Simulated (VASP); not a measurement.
# Sc2Mo (Fm-3m) in VASP: a series of runs

Sc2Mo is run at these levels: PBE; tasks: single point.

Program: VASP 6.6.1. These are calculated values, not measurements. Logs are shortened: lines on timing, memory, paths and dates and some standing lists are left out, and cuts for length are marked.

**1. The cell of the first run**

Symmetry: Fm-3m, No. 225, cubic system. The conventional cell has a = 7.700 Å, b = 7.700 Å, c = 7.700 Å, α = 90.00°, β = 90.00°, γ = 90.00°. Sc (site symmetry -43m) has 4 Mo at 3.33 Å and 6 Sc at 3.85 Å within 4.4 Å. Within 4.4 Å of Mo (site symmetry m-3m) lie 8 Sc at 3.33 Å.

The cell was generated, and may not be a known phase.

**2. Single point, PBE**

Contents of INCAR:

```
SYSTEM = Sc2Mo
ALGO = Normal
EDIFF = 1E-6
ENCUT = 520
GGA = PE
ISIF = 2
ISMEAR = 0
LASPH = .True.
LCHARG = .False.
LREAL = .False.
LWAVE = .False.
NBANDS = 25
NELM = 80
PREC = Accurate
SIGMA = 0.1
```

Contents of KPOINTS:

```
k-points
0
Gamma
  4 4 4
  0 0 0
```

Contents of POSCAR:

```
Sc2Mo
1.0
    0.0000000000      3.8498018500      3.8498018500
    3.8498018500      0.0000000000      3.8498018500
    3.8498018500      3.8498018500      0.0000000000
Sc Mo
2 1
Direct
    0.2500000000      0.2500000000      0.2500000000
    0.7500000000      0.7500000000      0.7500000000
    0.5000000000      0.5000000000      0.5000000000
```

Potentials or basis: VASP PAW PBE potentials, release 64 (Sc_sv, Mo_sv).

The run is started by

```sh
> cat potpaw_PBE.64/Sc_sv/POTCAR potpaw_PBE.64/Mo_sv/POTCAR > POTCAR
> mpirun -np 1 vasp_std > vasp.out
```

OUTCAR:

```text
SYSTEM = Sc2Mo
   EDIFF = 1E-6
   ENCUT = 520
   GGA = PE
   ISIF = 2
   ISMEAR = 0
   LASPH = .True.
   LREAL = .False.
   NELM = 80
   PREC = Accurate

 ion  position               nearest neighbor table
   1  0.250  0.250  0.250-   3 3.33   3 3.33   3 3.33   3 3.33
   2  0.750  0.750  0.750-   3 3.33   3 3.33   3 3.33   3 3.33
   3  0.500  0.500  0.500-   1 3.33   1 3.33   1 3.33   2 3.33   2 3.33   2 3.33   2 3.33   1 3.33

  LATTYP: Found a face centered cubic cell.
 ALAT       =     7.6996037000

  Lattice vectors:

 A1 = (   0.0000000000,   3.8498018500,   3.8498018500)
 A2 = (   3.8498018500,   0.0000000000,   3.8498018500)
 A3 = (   3.8498018500,   3.8498018500,   0.0000000000)

Analysis of symmetry for initial positions (statically):
=====================================================================
 Subroutine PRICEL returns:
 Original cell was already a primitive cell.

 Routine SETGRP: Setting up the symmetry group for a
 face centered cubic supercell.

 Subroutine GETGRP returns: Found 48 space group operations
 (whereof 48 operations were pure point group operations)
 out of a pool of 48 trial point group operations.

The static configuration has the point symmetry O_h .

Analysis of symmetry for dynamics (positions and initial velocities):
=====================================================================
 Subroutine PRICEL returns:
 Original cell was already a primitive cell.

 Routine SETGRP: Setting up the symmetry group for a
 face centered cubic supercell.

 Subroutine GETGRP returns: Found 48 space group operations
 (whereof 48 operations were pure point group operations)
 out of a pool of 48 trial point group operations.

The dynamic configuration has the point symmetry O_h .

 Subroutine INISYM returns: Found 48 space group operations
 (whereof 48 operations are pure point group operations),
 and found     1 'primitive' translations

----------------------------------------------------------------------------------------

                                     Primitive cell

  volume of cell :     114.1156

  direct lattice vectors                    reciprocal lattice vectors
     0.000000000  3.849801850  3.849801850    -0.129876814  0.129876814  0.129876814
     3.849801850  0.000000000  3.849801850     0.129876814 -0.129876814  0.129876814
     3.849801850  3.849801850  0.000000000     0.129876814  0.129876814 -0.129876814

  length of vectors
     5.444441989  5.444441989  5.444441989     0.224953241  0.224953241  0.224953241

  position of ions in fractional coordinates (direct lattice)
     0.250000000  0.250000000  0.250000000
     0.750000000  0.750000000  0.750000000
     0.500000000  0.500000000  0.500000000

  ion indices of the primitive-cell ions
   primitive index   ion index
                 1           1
                 2           2
                 3           3

----------------------------------------------------------------------------------------

 KPOINTS: k-points

Automatic generation of k-mesh.
 Grid dimensions read from file:
 generate k-points for:    4    4    4

 Generating k-lattice:

  Cartesian coordinates                     Fractional coordinates (reciprocal lattice)
    -0.032469204  0.032469204  0.032469204     0.250000000  0.000000000  0.000000000
     0.032469204 -0.032469204  0.032469204     0.000000000  0.250000000  0.000000000
     0.032469204  0.032469204 -0.032469204     0.000000000  0.000000000  0.250000000

  Length of vectors
     0.056238310  0.056238310  0.056238310

  Shift w.r.t. Gamma in fractional coordinates (k-lattice)
     0.000000000  0.000000000  0.000000000

 Subroutine IBZKPT returns following result:
 ===========================================

 Found      8 irreducible k-points:

 Following reciprocal coordinates:
            Coordinates               Weight
  0.000000  0.000000  0.000000      1.000000
  0.250000  0.000000  0.000000      8.000000
  0.500000  0.000000  0.000000      4.000000
  0.250000  0.250000  0.000000      6.000000
  0.500000  0.250000  0.000000     24.000000
 -0.250000  0.250000  0.000000     12.000000
  0.500000  0.500000  0.000000      3.000000
 -0.250000  0.500000  0.250000      6.000000
   k-points           NKPTS =      8   k-points in BZ     NKDIM =      8   number of bands    NBANDS=     25
   number of dos      NEDOS =    301   number of ions     NIONS =      3
   total plane-waves  NPLWV =  64000
   dimension x,y,z NGX =    40 NGY =   40 NGZ =   40
   dimension x,y,z NGXF=    80 NGYF=   80 NGZF=   80
   ions per type =               2   1
   NGX,Y,Z   is equivalent  to a cutoff of  12.21, 12.21, 12.21 a.u.
   NGXF,Y,Z  is equivalent  to a cutoff of  24.43, 24.43, 24.43 a.u.
 SYSTEM =  Sc2Mo
   PREC   = accura    normal or accurate (medium, high low for compatibility)
   ISTART =      0    job   : 0-new  1-cont  2-samecut
   ICHARG =      2    charge: 1-file 2-atom 10-const
   ISPIN  =      1    spin polarized calculation?
   LNONCOLLINEAR =      F non collinear calculations
   LSORBIT =      F    spin-orbit coupling
   LASPH  =      T    aspherical Exc in radial PAW
   ENCUT  =  520.0 eV  38.22 Ry    6.18 a.u.  10.12 10.12 10.12*2*pi/ulx,y,z
   NELM   =     80;   NELMIN=  2; NELMDL= -5     # of ELM steps
   EDIFF  = 0.1E-05   stopping-criterion for ELM
   LREAL  =      F    real-space projection
   EDIFFG = 0.1E-04   stopping-criterion for IOM
   NSW    =      0    number of steps for IOM
   IBRION =     -1    ionic relax: 0-MD 1-quasi-New 2-CG
   NFREE  =      0    steps in history (QN), initial steepest desc. (CG)
   ISIF   =      2    stress and relaxation
   ISYM   =      2    0-nonsym 1-usesym 2-fastsym
   POTIM  = 0.5000    time-step for ionic-motion
   TEBEG  =    0.0;   TEEND  =   0.0 temperature during run
   PSTRESS=    0.0 pullay stress
   NELECT =      36.0000    total number of electrons
   NUPDOWN=      -1.0000    fix difference up-down
   EMIN   =  10.00;   EMAX   =-10.00  energy-range for DOS
   EFERMI =   0.00;   METHOD = LEGACY
   ISMEAR =     0;   SIGMA  =   0.10  broadening in eV -4-tet -1-fermi 0-gaus
   EFERMI_NEDOS =   21; number of points for ismear=-14 and -15
   IALGO  =     38    algorithm
   IMIX   =      4    mixing-type and parameters
     AMIX     =   0.40;   BMIX     =  1.00
     AMIX_MAG =   1.60;   BMIX_MAG =  1.00
  volume/ion in A,a.u.               =      38.04       256.70
  Fermi-wavevector in a.u.,A,eV,Ry     =   1.114450  2.106005 16.898422  1.241999
  Thomas-Fermi vector in A             =   2.251045
   LORBIT       =      0    0 simple, 1 ext, 2 COOP (PROOUT), +10 PAW based schemes
   GGA     = PE    functional components
   LHFCALC =     F    Hartree Fock is set to
   AEXX    =    0.0000 exact exchange contribution
   IVDW    =     0    specifies the selected vdW correction
   LEPSILON=     F    determine dielectric tensor
   LRPA    =     F    only Hartree local field effects (RPA)
 non-spin polarized calculation
 Gauss-broadening in eV      SIGMA  =   0.10
  energy-cutoff  :      520.00
  volume of cell :      114.12
 maximum number of plane-waves:      3119
   NGX = 21   NGY = 21   NGZ = 21

 number of electron      35.9999999 magnetization

 Free energy of the ion-electron system (eV)
  ---------------------------------------------------
  ext. energy  EPLUGINS =         0.00000000
  ---------------------------------------------------
  free energy    TOTEN  =       -18.68769783 eV

  energy without entropy =      -18.64377797  energy(sigma->0) =      -18.66573790

 E-fermi :   1.6796     XC(G=0):  -8.3292

 val. band max:        1.6727011101   @ k =   0.5000   0.2500   0.0000
 cond. band min:       1.7674298122   @ k =   0.5000   0.2500   0.0000
 fundamental gap:      0.0947287021
 Fermi energy:         1.6796278995

 k-point     1 :       0.0000    0.0000    0.0000
  band No.  band energies     occupation
      1     -58.5646      2.00000
      2     -48.6211      2.00000
      3     -48.6153      2.00000
      4     -32.6244      2.00000
      5     -32.6244      2.00000
      6     -32.6244      2.00000
[... 17 lines left out ...]
     24       3.9455      0.00000
     25       3.9455      0.00000

 k-point     2 :       0.2500    0.0000    0.0000
  band No.  band energies     occupation
      1     -58.5645      2.00000
      2     -48.6202      2.00000
      3     -48.6161      2.00000
      4     -32.6245      2.00000
      5     -32.6245      2.00000
      6     -32.6245      2.00000
[... 17 lines left out ...]
     24       3.5245      0.00000
     25       3.7126      0.00000

 k-point     3 :       0.5000    0.0000    0.0000
  band No.  band energies     occupation
      1     -58.5646      2.00000
      2     -48.6182      2.00000
      3     -48.6182      2.00000
      4     -32.6246      2.00000
      5     -32.6246      2.00000
      6     -32.6245      2.00000
[... 17 lines left out ...]
     24       3.1666      0.00000
     25       3.6486      0.00000

 k-point     4 :       0.2500    0.2500    0.0000
  band No.  band energies     occupation
      1     -58.5645      2.00000
      2     -48.6201      2.00000
      3     -48.6163      2.00000
      4     -32.6246      2.00000
      5     -32.6246      2.00000
      6     -32.6243      2.00000
[... 17 lines left out ...]
     24       3.5806      0.00000
     25       3.6134      0.00000

 k-point     5 :       0.5000    0.2500    0.0000
  band No.  band energies     occupation
      1     -58.5645      2.00000
      2     -48.6189      2.00000
      3     -48.6175      2.00000
      4     -32.6247      2.00000
      5     -32.6247      2.00000
      6     -32.6244      2.00000
[... 17 lines left out ...]
     24       3.4085      0.00000
     25       3.5491      0.00000

 k-point     6 :      -0.2500    0.2500    0.0000
  band No.  band energies     occupation
      1     -58.5645      2.00000
      2     -48.6192      2.00000
      3     -48.6172      2.00000
      4     -32.6246      2.00000
      5     -32.6246      2.00000
      6     -32.6245      2.00000
[... 17 lines left out ...]
     24       3.4772      0.00000
     25       3.6028      0.00000

 k-point     7 :       0.5000    0.5000    0.0000
  band No.  band energies     occupation
      1     -58.5645      2.00000
      2     -48.6192      2.00000
      3     -48.6172      2.00000
      4     -32.6248      2.00000
      5     -32.6248      2.00000
      6     -32.6242      2.00000
[... 17 lines left out ...]
     24       3.4217      0.00000
     25       3.5728      0.00000

 k-point     8 :      -0.2500    0.5000    0.2500
  band No.  band energies     occupation
      1     -58.5645      2.00000
      2     -48.6182      2.00000
      3     -48.6182      2.00000
      4     -32.6248      2.00000
      5     -32.6245      2.00000
      6     -32.6245      2.00000
[... 17 lines left out ...]
     24       3.5395      0.00000
     25       3.8160      0.00000

------------------------ aborting loop because EDIFF is reached ----------------------------------------

  FORCE on cell =-STRESS in cart. coord.  units (eV):
  Direction    XX          YY          ZZ          XY          YZ          ZX
  --------------------------------------------------------------------------------------
  -------------------------------------------------------------------------------------
  Total       -9.6188408     -9.6188408     -9.6188408      0.0000000      0.0000000      0.0000000
  in kB     -135.0480106   -135.0480106   -135.0480106      0.0000000      0.0000000      0.0000000
  external PRESSURE =    -135.0480106 kB  Pullay stress =       0.0000000 kB

 VOLUME and BASIS-vectors are now :
 -----------------------------------------------------------------------------
  energy-cutoff  :      520.00
  volume of cell :      114.12
      direct lattice vectors                 reciprocal lattice vectors
     0.000000000  3.849801850  3.849801850    -0.129876814  0.129876814  0.129876814
     3.849801850  0.000000000  3.849801850     0.129876814 -0.129876814  0.129876814
     3.849801850  3.849801850  0.000000000     0.129876814  0.129876814 -0.129876814

 POSITION                                       TOTAL-FORCE (eV/Angst)
 -----------------------------------------------------------------------------------
      1.92490      1.92490      1.92490        -0.000000     -0.000000     -0.000000
      5.77470      5.77470      5.77470         0.000000      0.000000      0.000000
      3.84980      3.84980      3.84980         0.000000      0.000000     -0.000000
 -----------------------------------------------------------------------------------
    total drift:                               -0.000000      0.000000      0.000000

  FREE ENERGIE OF THE ION-ELECTRON SYSTEM (eV)
  ---------------------------------------------------
  free  energy   TOTEN  =       -18.6876978252 eV

  energy  without entropy=      -18.6437779668  energy(sigma->0) =      -18.66573790
```

Wall time 33 s (1 thread of Intel Xeon 8481C, shared host); peak memory 0.24 GiB.

Results:

| Item | Value |
| --- | --- |
| Free energy | -18.6877 eV |
| Pressure | -13.5 GPa |
| Band gap on the k mesh | zero (bands 18 and 19 overlap by 0.28 eV) |

Levels at points of the mesh, in eV from the Fermi level:
| k point | band 16 | band 17 | band 18 | band 19 | band 20 | band 21 |
| --- | --- | --- | --- | --- | --- | --- |
| (0.00, 0.00, 0.00) | -0.32 | -0.32 | -0.32 | 0.35 | 0.35 | 0.35 |
| (0.50, 0.00, 0.00) | -0.47 | -0.35 | -0.08 | -0.08 | 0.67 | 0.67 |
| (0.50, 0.50, 0.00) | -0.83 | -0.15 | -0.15 | 0.53 | 0.71 | 1.20 |

Caveat: the cell stands under tension.

**3. Single point, PBE, collinear spin**

This run uses another cell than the first one, of 22.73 Å³/atom.

Contents of INCAR:

```
SYSTEM = Sc2Mo
PREC = Accurate ; ENCUT = 520
EDIFF = 1E-7 ; ISMEAR = 0
SIGMA = 0.1 ; LREAL = .False.
LASPH = .True. ; NELM = 150
ALGO = Fast ; ISIF = 2
LWAVE = .False. ; LCHARG = .False.
ISPIN = 2 ; MAGMOM = 1 1 1
LORBIT = 11 ; LMAXMIX = 4
GGA = PE ; NBANDS = 29
```

Contents of KPOINTS:

```
regular mesh
0
Gamma
  4 4 4
  0 0 0
```

Contents of POSCAR:

```
Sc2Mo
1.0
    0.0000000000      3.2426781281      3.2426781281
    3.2426781281      0.0000000000      3.2426781281
    3.2426781281      3.2426781281      0.0000000000
Sc Mo
2 1
Direct
    0.2500000000      0.2500000000      0.2500000000
    0.7500000000      0.7500000000      0.7500000000
    0.5000000000      0.5000000000      0.5000000000
```

Potentials or basis: VASP PAW PBE potentials, release 64 (Sc_sv, Mo_sv).

The run is started by

```sh
> cat potpaw_PBE.64/Sc_sv/POTCAR potpaw_PBE.64/Mo_sv/POTCAR > POTCAR
> mpirun -np 1 vasp_std > vasp.out
```

Run time: 30 s. Hardware: 1 thread of Intel Xeon 8481C, shared host; peak memory 0.24 GiB.

The run converged. Its results:

- Free energy: -21.5171 eV
- Pressure: 0.1 GPa
- Band gap on the k mesh: zero (filled and empty bands overlap)
- Net moment: 0.00 μB per cell
- Valence electrons inside the program's atomic spheres: Sc 9.54; Mo 12.74

Levels at points of the mesh, in eV from the Fermi level:
Spin up:
| k point | band 14 | band 15 | band 16 | band 17 | band 18 | band 19 | band 20 | band 21 | band 22 | band 23 |
| --- | --- | --- | --- | --- | --- | --- | --- | --- | --- | --- |
| (0.00, 0.00, 0.00) | -1.31 | -1.31 | -0.25 | -0.25 | -0.25 | 0.49 | 0.49 | 0.49 | 3.69 | 3.69 |
| (0.50, 0.00, 0.00) | -1.49 | -0.82 | -0.82 | -0.40 | -0.33 | -0.33 | 1.34 | 1.34 | 2.55 | 2.55 |
| (0.50, 0.50, 0.00) | -1.66 | -1.33 | -1.02 | -0.25 | -0.25 | 0.82 | 0.91 | 2.58 | 2.58 | 2.81 |
Spin down:
```tsv
k point	band 14	band 15	band 16	band 17	band 18	band 19	band 20	band 21	band 22	band 23
(0.00, 0.00, 0.00)	-1.31	-1.31	-0.25	-0.25	-0.25	0.49	0.49	0.49	3.69	3.69
(0.50, 0.00, 0.00)	-1.48	-0.82	-0.82	-0.40	-0.33	-0.33	1.34	1.34	2.55	2.55
(0.50, 0.50, 0.00)	-1.66	-1.33	-1.02	-0.25	-0.25	0.82	0.91	2.58	2.58	2.81
```

Caveat: the k points lie up to 0.42 Å⁻¹ apart.

(Continued in part 2 of 2.)

The gap in the log of VASP goes by the Fermi energy; the results here count the filled bands.